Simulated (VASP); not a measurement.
Here is a VASP 6.6.1 calculation.

File INCAR:

```
  PREC = Accurate
  ENCUT = 520
  EDIFF = 1E-6
  ISMEAR = 0
  SIGMA = 0.1
  LREAL = False
  LASPH = True
  NELM = 100
  ALGO = Normal
  ISIF = 2
  LWAVE = False
  LCHARG = False
  GGA = PE
  NBANDS = 16
```

The input KPOINTS:

```
regular mesh
0
Gamma
  6 6 6
```

Contents of POSCAR:

```
AlH3
1.0
   -3.4276432261      3.4276432261      1.6905623672
    3.4276432261     -3.4276432261      1.6905623672
    3.4276432261      3.4276432261     -1.6905623672
Al H
2 6
Direct
    0.0000000000      0.0000000000      0.0000000000
    0.7500000000      0.2500000000      0.5000000000
    0.5000000000      0.5000000000      0.0000000000
    0.8750000000      0.6250000000      0.7500000000
    0.8750000000      0.1250000000      0.2500000000
    0.8750000000      0.1250000000      0.7500000000
    0.3750000000      0.1250000000      0.2500000000
    0.2500000000      0.7500000000      0.5000000000
```

Potentials or basis: VASP PAW PBE potentials, release 64 (Al, H).

Run with:

```console
$ cat potpaw_PBE.64/Al/POTCAR potpaw_PBE.64/H/POTCAR > POTCAR
$ mpirun -np 1 vasp_std > vasp.out
```

**Question.** Predict the band gap on the k mesh.

**Answer.** 1.39 eV (least direct gap 2.46 eV).

**Question.** Estimate the pressure.

**Answer.** -0.1 GPa.

A k mesh can miss the band edges.

Run time: the PBE single point behind this (8 atoms in its input) took 25 s of wall time on one MPI rank of Intel Xeon 6975P-C (Granite Rapids). The host was shared, so the time is rough.
